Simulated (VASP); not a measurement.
# LiMg (P-3m1) in VASP: notebook, part 2 of 2

VASP 6.6.1. The steps go on from the part before.

## (3) Relaxation of cell and atoms, LDA

This run uses another cell than the first one, of 21.54 Å³/atom.

INCAR reads:

```
  PREC = Accurate
  ENCUT = 750
  EDIFF = 1E-7
  ISMEAR = -1
  SIGMA = 0.1
  LREAL = False
  LASPH = True
  NELM = 120
  ALGO = Normal
  ISIF = 3
  LWAVE = False
  LCHARG = False
  IBRION = 2
  NSW = 80
  EDIFFG = -0.01
  GGA_COMPAT = False
  NELMIN = 4
```

KPOINTS reads:

```
Automatic mesh
0
Gamma
  8 8 3
```

POSCAR reads:

```
LiMg
1.0
    3.1362200000      0.0000000000      0.0000000000
   -1.5681100000      2.7160460000      0.0000000000
    0.0000000000      0.0000000000     10.1172250000
Li Mg
2 2
Direct
    0.6666666667      0.3333333333      0.6243860000
    0.3333333333      0.6666666667      0.3756140000
    0.3333333333      0.6666666667      0.8707790000
    0.6666666667      0.3333333333      0.1292210000
```

Potentials or basis: VASP PAW LDA potentials, release 64 (Li_sv, Mg).

Run with:

```
$ cat potpaw_LDA.64/Li_sv/POTCAR potpaw_LDA.64/Mg/POTCAR > POTCAR
$ mpirun -np 1 vasp_std > vasp.out
```

OUTCAR:

```text
PREC = Accurate
   ENCUT = 750
   EDIFF = 1E-7
   ISMEAR = -1
   LREAL = False
   LASPH = True
   NELM = 120
   ISIF = 3
   IBRION = 2
   NSW = 80
   EDIFFG = -0.01
   NELMIN = 4

 ion  position               nearest neighbor table
   1  0.667  0.333  0.624-   3 3.08   3 3.08   3 3.08
   2  0.333  0.667  0.376-   4 3.08   4 3.08   4 3.08
   3  0.333  0.667  0.871-   1 3.08   1 3.08   1 3.08   4 3.18   4 3.18   4 3.18
   4  0.667  0.333  0.129-   2 3.08   2 3.08   2 3.08   3 3.18   3 3.18   3 3.18

  LATTYP: Found a hexagonal cell.
 ALAT       =     3.1362200000
 C/A-ratio  =     3.2259296223

  Lattice vectors:

 A1 = (   3.1362200000,   0.0000000000,   0.0000000000)
 A2 = (  -1.5681100000,   2.7160460000,   0.0000000000)
 A3 = (   0.0000000000,   0.0000000000,  10.1172250000)

Analysis of symmetry for initial positions (statically):
=====================================================================
 Subroutine PRICEL returns:
 Original cell was already a primitive cell.

 Routine SETGRP: Setting up the symmetry group for a
 hexagonal supercell.

 Subroutine GETGRP returns: Found 12 space group operations
 (whereof 12 operations were pure point group operations)
 out of a pool of 24 trial point group operations.

[... 173 lines left out ...]
  Total       -0.7498466     -0.7498465     -1.0987931      0.0000000      0.0000000      0.0000000
  in kB      -13.9404879    -13.9404859    -20.4277935      0.0000000      0.0000000      0.0000000
  external PRESSURE =     -16.1029225 kB  Pullay stress =       0.0000000 kB
[... 253 lines left out ...]
--------------------------------------- Ionic step        8  -------------------------------------------

 number of electron      10.0000002 magnetization

 Free energy of the ion-electron system (eV)
  ---------------------------------------------------
  ext. energy  EPLUGINS =         0.00000000
  ---------------------------------------------------
  free energy    TOTEN  =        -7.85450981 eV

  energy without entropy =       -7.80201558  energy(sigma->0) =       -7.82826270

 E-fermi :   1.7673     XC(G=0):  -8.1640

 val. band max:        1.7276075211   @ k =   0.3750   0.1250   0.3333
 cond. band min:       1.8142158123   @ k =  -0.1250   0.5000   0.3333
 fundamental gap:      0.0866082912
 Fermi energy:         1.7673312478

 k-point     1 :       0.0000    0.0000    0.0000
  band No.  band energies     occupation
      1     -43.6910      2.00000
      2     -43.6786      2.00000
      3      -4.6946      2.00000
      4      -2.7663      2.00000
      5      -1.2401      2.00000
      6       1.1349      1.99642
      7       3.0018      0.00001
      8       8.7723      0.00000
      9       9.2853      0.00000
[... 265 lines left out ...]
 k-point    24 :       0.2500    0.2500    0.3333
  band No.  band energies     occupation
      1     -43.6744      2.00000
      2     -43.6703      2.00000
      3      -0.8634      2.00000
      4       0.6246      1.99998
      5       2.2347      0.01851
      6       3.2006      0.00000
      7       3.9290      0.00000
      8       4.5915      0.00000
      9       5.1367      0.00000

 [... further k-points ...]
[... 5 lines left out ...]
  --------------------------------------------------------------------------------------
  -------------------------------------------------------------------------------------
  Total        0.0014802      0.0014802     -0.0091056      0.0000000     -0.0000000      0.0000000
  in kB        0.0294162      0.0294162     -0.1809531      0.0000000     -0.0000000      0.0000000
  external PRESSURE =      -0.0407069 kB  Pullay stress =       0.0000000 kB
[... 19 lines left out ...]
  FREE ENERGIE OF THE ION-ELECTRON SYSTEM (eV)
  ---------------------------------------------------
  free  energy   TOTEN  =        -7.8545098120 eV

  energy  without entropy=       -7.8020155793  energy(sigma->0) =       -7.82826270

 reached required accuracy - stopping structural energy minimisation
```

CONTCAR:

```text
LiMg
   1.00000000000000
     3.0810962161387812   -0.0000000000000001    0.0000000000000000
    -1.5405481080693906    2.6683074129687192    0.0000000000000000
     0.0000000000000000   -0.0000000000000000    9.8064836428365698
  Li              Mg
     2     2
Direct
     0.6666666667000030    0.3333333332999970    0.6235240149248115
     0.3333333332999970    0.6666666667000030    0.3764759850751885
     0.3333333332999970    0.6666666667000030    0.8699509646798645
     0.6666666667000030    0.3333333332999970    0.1300490353201355

  0.00000000E+00  0.00000000E+00  0.00000000E+00
  0.00000000E+00  0.00000000E+00  0.00000000E+00
  0.00000000E+00  0.00000000E+00  0.00000000E+00
  0.00000000E+00  0.00000000E+00  0.00000000E+00
```

It took 3.9 min on 1 thread of Intel Xeon 8481C, shared host; peak memory 0.23 GiB.

What came out:

```
Free energy                           : -7.8545 eV
Relaxed volume                        : 20.16 Å³/atom
Relaxed cell                          : a = 3.081 Å, b = 3.081 Å, c = 9.806 Å, α = 90.00°, β = 90.00°, γ = 120.00°
Space group after relaxing (to 0.1 Å) : P-3m1 (No. 164)
Energy gained by relaxing             : 7.6 meV/atom
Ionic steps                           : 8
Pressure after relaxing               : 0.0 GPa
Largest force after relaxing          : 0.008 eV/Å
Band gap on the k mesh                : zero (bands 5 and 6 overlap by 2.29 eV)
```

Forces on the atoms (eV/Å):
```
Li   0.000  0.000 -0.007
Li   0.000  0.000  0.007
Mg   0.000  0.000  0.008
Mg   0.000  0.000 -0.008
```

Step by step:
| step | energy change (eV) | largest force (eV/Å) | pressure (GPa) | volume (Å³) |
| --- | --- | --- | --- | --- |
| 1 | 0.0000 | 0.0448 | -1.61 | 86.18 |
| 2 | -0.0219 | 0.0123 | -0.87 | 83.51 |
| 3 | -0.0297 | 0.0242 | -0.07 | 81.03 |
| 4 | -0.0298 | 0.0280 | 0.01 | 80.80 |
| 5 | -0.0300 | 0.0232 | 0.00 | 80.80 |
| 6 | -0.0303 | 0.0188 | -0.02 | 80.78 |
| 7 | -0.0304 | 0.0155 | -0.01 | 80.74 |
| 8 | -0.0305 | 0.0075 | 0.00 | 80.62 |

Final structure:
```cif
data_structure
_symmetry_space_group_name_H-M 'P 1'
_symmetry_Int_Tables_number 1
_cell_length_a 3.0811
_cell_length_b 3.0811
_cell_length_c 9.8065
_cell_angle_alpha 90.000
_cell_angle_beta 90.000
_cell_angle_gamma 120.000
_cell_volume 80.62
loop_
_atom_site_label
_atom_site_type_symbol
_atom_site_fract_x
_atom_site_fract_y
_atom_site_fract_z
_atom_site_occupancy
Li1 Li 0.66667 0.33333 0.62352 1
Li2 Li 0.33333 0.66667 0.37648 1
Mg1 Mg 0.33333 0.66667 0.86995 1
Mg2 Mg 0.66667 0.33333 0.13005 1
```

Levels at points of the mesh, in eV from the Fermi level:
```
           k point  band 2  band 3  band 4  band 5  band 6  band 7  band 8  band 9
(0.00, 0.00, 0.00)  -45.45   -6.46   -4.53   -3.01   -0.63    1.23    7.00    7.52
(0.50, 0.00, 0.00)  -45.44   -1.53   -1.33   -0.10   -0.05    1.37    1.86    3.97
```

The gap in the log of VASP goes by the Fermi energy; the results here count the filled bands.